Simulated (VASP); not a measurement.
# I (Cmce) in VASP: single point with LDA

Aim: the single point of I with LDA.

Everything below comes from runs of VASP 6.6.1. Logs are shortened: lines on timing, memory, paths and dates and some standing lists are left out, and cuts for length are marked.

### 1 The cell of the first run

Symmetry: Cmce, No. 64, orthorhombic system. Conventional cell: a = 7.134 Å, b = 4.316 Å, c = 9.538 Å, α = 90.00°, β = 90.00°, γ = 90.00°. I (site symmetry m) has 4 I at 2.81 to 3.63 Å within 3.7 Å.

### 2 Single point, LDA

Input file INCAR:

```
SYSTEM = I
ALGO     = Normal         ! electronic algorithm
EDIFF    = 1E-6           ! SCF threshold, eV
ENCUT    = 520            ! plane-wave cutoff, eV
GGA      = CA             ! functional
ISIF     = 2              ! what is computed and relaxed
ISMEAR   = 0              ! smearing method
LASPH    = .True.         ! aspherical terms in the spheres
LCHARG   = .True.         ! write CHGCAR
LELF     = .True.         ! ELF
LREAL    = .False.        ! projectors in reciprocal space
LVHAR    = .True.       
LWAVE    = .False.        ! write WAVECAR
NBANDS   = 22             ! bands
NELM     = 100            ! most SCF steps
PREC     = Accurate       ! precision mode
SIGMA    = 0.05           ! smearing width, eV
```

Input file KPOINTS:

```
k-points
0
Gamma
  12 12 6
  0 0 0
```

Input file POSCAR:

```
I
1.0
    3.5671533020     -2.1579051427      0.0000000000
    3.5671533020      2.1579051427      0.0000000000
    0.0000000000      0.0000000000      9.5375966752
I
4
Direct
    0.8211777676      0.1788222324      0.1230765932
    0.1788222324      0.8211777676      0.8769234068
    0.3211777676      0.6788222324      0.3769234068
    0.6788222324      0.3211777676      0.6230765932
```

Potentials or basis: VASP PAW LDA potentials, release 64 (I).

On the command line:

```bash
cat potpaw_LDA.64/I/POTCAR > POTCAR
mpirun -np 1 vasp_std > vasp.out
```

OUTCAR:

```text
SYSTEM = I
   EDIFF = 1E-6
   ENCUT = 520
   GGA = CA
   ISIF = 2
   ISMEAR = 0
   LASPH = .True.
   LREAL = .False.
   NELM = 100
   PREC = Accurate

 ion  position               nearest neighbor table
   1  0.821  0.179  0.123-   2 2.81   3 3.24   3 3.24
   2  0.179  0.821  0.877-   1 2.81   4 3.24   4 3.24
   3  0.321  0.679  0.377-   4 2.81   1 3.24   1 3.24
   4  0.679  0.321  0.623-   3 2.81   2 3.24   2 3.24

  LATTYP: Found a base centered orthorhombic cell.
 ALAT       =     4.3158102854
 B/A-ratio  =     1.6530630709
 C/A-ratio  =     2.2099202802

  Lattice vectors:

 A1 = (  -3.5671533020,  -2.1579051427,   0.0000000000)
 A2 = (   3.5671533020,  -2.1579051427,   0.0000000000)
 A3 = (   0.0000000000,   0.0000000000,   9.5375966752)

Analysis of symmetry for initial positions (statically):
=====================================================================
 Subroutine PRICEL returns:
 Original cell was already a primitive cell.

 Routine SETGRP: Setting up the symmetry group for a
 base centered orthorhombic supercell.

 Subroutine GETGRP returns: Found  8 space group operations
 (whereof  4 operations were pure point group operations)
 out of a pool of  8 trial point group operations.

The static configuration has the point symmetry C_2h.
 The point group associated with its full space group is D_2h.

Analysis of symmetry for dynamics (positions and initial velocities):
=====================================================================
 Subroutine PRICEL returns:
 Original cell was already a primitive cell.

 Routine SETGRP: Setting up the symmetry group for a
 base centered orthorhombic supercell.

 Subroutine GETGRP returns: Found  8 space group operations
 (whereof  4 operations were pure point group operations)
 out of a pool of  8 trial point group operations.

The dynamic configuration has the point symmetry C_2h.
 The point group associated with its full space group is D_2h.

 Subroutine INISYM returns: Found  8 space group operations
 (whereof  4 operations are pure point group operations),
 and found     1 'primitive' translations

----------------------------------------------------------------------------------------

                                     Primitive cell

[... 89 lines left out ...]
   LNONCOLLINEAR =      F non collinear calculations
   LSORBIT =      F    spin-orbit coupling
   LASPH  =      T    aspherical Exc in radial PAW
   ENCUT  =  520.0 eV  38.22 Ry    6.18 a.u.   7.75  7.75 17.73*2*pi/ulx,y,z
   NELM   =    100;   NELMIN=  2; NELMDL= -5     # of ELM steps
   EDIFF  = 0.1E-05   stopping-criterion for ELM
   LREAL  =      F    real-space projection
   EDIFFG = 0.1E-04   stopping-criterion for IOM
   NSW    =      0    number of steps for IOM
   IBRION =     -1    ionic relax: 0-MD 1-quasi-New 2-CG
   NFREE  =      0    steps in history (QN), initial steepest desc. (CG)
   ISIF   =      2    stress and relaxation
   ISYM   =      2    0-nonsym 1-usesym 2-fastsym
   POTIM  = 0.5000    time-step for ionic-motion
   TEBEG  =    0.0;   TEEND  =   0.0 temperature during run
   PSTRESS=    0.0 pullay stress
   NELECT =      28.0000    total number of electrons
   NUPDOWN=      -1.0000    fix difference up-down
   EMIN   =  10.00;   EMAX   =-10.00  energy-range for DOS
   EFERMI =   0.00;   METHOD = LEGACY
   ISMEAR =     0;   SIGMA  =   0.05  broadening in eV -4-tet -1-fermi 0-gaus
   EFERMI_NEDOS =   21; number of points for ismear=-14 and -15
   IALGO  =     38    algorithm
   IMIX   =      4    mixing-type and parameters
     AMIX     =   0.40;   BMIX     =  1.00
     AMIX_MAG =   1.60;   BMIX_MAG =  1.00
  volume/ion in A,a.u.               =      36.71       247.72
  Fermi-wavevector in a.u.,A,eV,Ry     =   0.942294  1.780678 12.080861  0.887918
  Thomas-Fermi vector in A             =   2.069889
   LORBIT       =      0    0 simple, 1 ext, 2 COOP (PROOUT), +10 PAW based schemes
   GGA     = CA    functional components
   LHFCALC =     F    Hartree Fock is set to
   AEXX    =    0.0000 exact exchange contribution
   IVDW    =     0    specifies the selected vdW correction
   LEPSILON=     F    determine dielectric tensor
   LRPA    =     F    only Hartree local field effects (RPA)
 non-spin polarized calculation
 Gauss-broadening in eV      SIGMA  =   0.05
  energy-cutoff  :      520.00
  volume of cell :      146.83
 maximum number of plane-waves:      3980
   NGX = 15   NGY = 15   NGZ = 35

 number of electron      27.9999996 magnetization

 Free energy of the ion-electron system (eV)
  ---------------------------------------------------
  ext. energy  EPLUGINS =         0.00000000
  ---------------------------------------------------
  free energy    TOTEN  =        -8.10275827 eV

  energy without entropy =       -8.10275827  energy(sigma->0) =       -8.10275827

 E-fermi :   4.3358     XC(G=0):  -9.0438

 val. band max:        4.0557733304   @ k =   0.0000   0.0000   0.0000
 cond. band min:       4.7707086489   @ k =   0.5000   0.5000   0.3333
 fundamental gap:      0.7149353185
 Fermi energy:         4.3358326446

 k-point     1 :       0.0000    0.0000    0.0000
  band No.  band energies     occupation
      1     -10.0546      2.00000
      2      -9.0946      2.00000
      3      -8.4935      2.00000
      4      -6.7711      2.00000
      5      -1.0004      2.00000
      6       0.9103      2.00000
[... 589 lines left out ...]
     21      12.0782      0.00000
     22      12.4635      0.00000

 [... further k-points ...]

------------------------ aborting loop because EDIFF is reached ----------------------------------------

  FORCE on cell =-STRESS in cart. coord.  units (eV):
  Direction    XX          YY          ZZ          XY          YZ          ZX
  --------------------------------------------------------------------------------------
  -------------------------------------------------------------------------------------
  Total        0.0554414      0.0303548      0.0203806      0.0000000     -0.0000000      0.0000000
  in kB        0.6049535      0.3312183      0.2223846      0.0000000     -0.0000000      0.0000000
  external PRESSURE =       0.3861854 kB  Pullay stress =       0.0000000 kB

 VOLUME and BASIS-vectors are now :
 -----------------------------------------------------------------------------
  energy-cutoff  :      520.00
  volume of cell :      146.83
      direct lattice vectors                 reciprocal lattice vectors
     3.567153302 -2.157905143  0.000000000     0.140167791 -0.231706200  0.000000000
     3.567153302  2.157905143  0.000000000     0.140167791  0.231706200  0.000000000
     0.000000000  0.000000000  9.537596675     0.000000000  0.000000000  0.104848216

 POSITION                                       TOTAL-FORCE (eV/Angst)
 -----------------------------------------------------------------------------------
      3.56715     -1.38614      1.17385         0.000000     -0.004731     -0.007465
      3.56715      1.38614      8.36374         0.000000      0.004731      0.007465
      3.56715      0.77176      3.59494         0.000000     -0.004731      0.007465
      3.56715     -0.77176      5.94265         0.000000      0.004731     -0.007465
 -----------------------------------------------------------------------------------
    total drift:                                0.000000      0.000000     -0.000000

  FREE ENERGIE OF THE ION-ELECTRON SYSTEM (eV)
  ---------------------------------------------------
  free  energy   TOTEN  =        -8.1027582725 eV

  energy  without entropy=       -8.1027582725  energy(sigma->0) =       -8.10275827
```

Wall time 9.4 min (1 thread of AMD EPYC 7R43 (Zen 3), shared host); peak memory 0.46 GiB.

What came out:

| Item | Value |
| --- | --- |
| Free energy | -8.1028 eV |
| Pressure | 0.0 GPa |
| Largest force | 0.009 eV/Å |
| Band gap on the k mesh | 0.71 eV (least direct gap 0.96 eV) |

Forces in eV/Å, atoms in the order of the input:
```
I    0.000 -0.005 -0.007
I    0.000  0.005  0.007
I    0.000 -0.005  0.007
I    0.000  0.005 -0.007
```

Caveat: spin-orbit coupling is left out, which moves the levels of the heavy elements. A k mesh can miss the band edges.
